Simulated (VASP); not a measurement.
Input of a VASP 6.6.1 run:

INCAR

```
ALGO = Normal
EDIFF = 1E-6
ENCUT = 520
GGA = PE
ISIF = 2
ISMEAR = 0
LASPH = T
LCHARG = F
LREAL = F
LWAVE = F
NBANDS = 12
NELM = 100
PREC = Accurate
SIGMA = 0.1
```

KPOINTS

```
k-points
0
Gamma
  21 21 18
```

POSCAR

```
P
1.0
    3.2961562395      0.0000000000      0.0000000000
   -1.6480781197      2.8545550382      0.0000000000
    0.0000000000      0.0000000000      3.2207416510
P
2
Direct
    0.3333333333      0.6666666667      0.2500000000
    0.6666666667      0.3333333333      0.7500000000
```

Potentials or basis: VASP PAW PBE potentials, release 64 (P).

Launch:

```console
$ cat potpaw_PBE.64/P/POTCAR > POTCAR
$ mpirun -np 1 vasp_std > vasp.out
```

(1) Estimate the pressure.

(2) What does it give for the band gap on the k mesh?

## Answers

(1) -0.2 GPa.

(2) zero (bands 5 and 6 overlap by 5.72 eV).

The PBE single point behind this (2 atoms in its input) took 41 s on one MPI rank of Intel Xeon 6975P-C (Granite Rapids). The host was shared with other jobs, which can slow a run.
